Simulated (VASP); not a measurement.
**TmH3: relaxation of cell and atoms with PBE**

TmH3:

```xyz
4
Lattice="3.6621 0.0000 0.0000 0.0000 3.6621 0.0000 0.0000 0.0000 3.6621" Properties=species:S:1:pos:R:3 pbc="T T T"
Tm    0.0000    0.0000    0.0000
H     1.8310    1.8310    0.0000
H     1.8310    0.0000    1.8310
H     0.0000    1.8310    1.8310
```

The cell was generated, and may not be a known phase.

| Item | Value |
| --- | --- |
| Program | VASP 6.6.1 |
| Task | relaxation of cell and atoms |
| Functional | PBE |
| Potentials or basis | VASP PAW PBE potentials, release 64 (Tm_3, H), 4f in core |
| Cutoff | 500 eV |
| k mesh | 6 × 6 × 6 |
| Occupations | gaussian, width 0.1 eV |
| Spin | no spin polarisation |
| Dipole correction | no |
| Further INCAR settings | ALGO = Normal; EDIFF = 1e-07; IBRION = 2; EDIFFG = -0.04; NSW = 90; ISIF = 3 |

The relaxed volume is 8.54 Å³/atom. The relaxed cell is a = 3.245 Å, b = 3.245 Å, c = 3.245 Å, α = 90.00°, β = 90.00°, γ = 90.00° and the space group after relaxing (to 0.1 Å) is Pm-3m (No. 221). The energy gained by relaxing is 258.2 meV/atom. The ionic steps are 4. The pressure after relaxing is 0.5 GPa. The band gap on the k mesh is zero (bands 6 and 7 overlap by 0.74 eV).

The path:
| step | energy change (eV) | largest force (eV/Å) | pressure (GPa) | volume (Å³) |
| --- | --- | --- | --- | --- |
| 1 | 0.0000 | 0.0000 | -17.14 | 49.11 |
| 2 | -0.8012 | 0.0000 | -10.99 | 40.35 |
| 3 | -1.0230 | 0.0000 | -2.77 | 35.49 |
| 4 | -1.0327 | 0.0000 | 0.48 | 34.17 |

Final structure:
```
CELL_PARAMETERS angstrom
3.24507 0.00000 0.00000
0.00000 3.24507 0.00000
0.00000 0.00000 3.24507
ATOMIC_POSITIONS crystal
Tm 0.00000 0.00000 0.00000
H 0.50000 0.50000 0.00000
H 0.50000 0.00000 0.50000
H 0.00000 0.50000 0.50000
```

Levels at points of the mesh, in eV from the Fermi level:
| k point | band 3 | band 4 | band 5 | band 6 | band 7 | band 8 | band 9 | band 10 |
| --- | --- | --- | --- | --- | --- | --- | --- | --- |
| (0.00, 0.00, 0.00) | -24.94 | -9.20 | -2.81 | -2.81 | 6.18 | 6.18 | 6.18 | 6.79 |
| (0.50, 0.00, 0.00) | -24.88 | -5.80 | -5.22 | 0.37 | 0.51 | 2.85 | 2.85 | 6.52 |
| (0.50, 0.50, 0.00) | -24.82 | -5.48 | -2.62 | -2.62 | -0.37 | 3.59 | 3.59 | 8.00 |
| (0.50, 0.50, 0.50) | -25.39 | -4.59 | -4.59 | -4.59 | 4.47 | 6.80 | 6.80 | 6.80 |

Wall time 73 s on 1 thread of Intel Xeon 8259CL, with other jobs on the host, peak memory 0.17 GiB.

Caveat: the volume moved by over 15 % at a fixed basis, so the end points are rough; spin-orbit coupling is left out, which moves the levels of the heavy elements; the 4f electrons are frozen in the core, so they carry no moment and show no levels. Spin polarisation is off, so any magnetic state and its effect on volume and gap are missing.
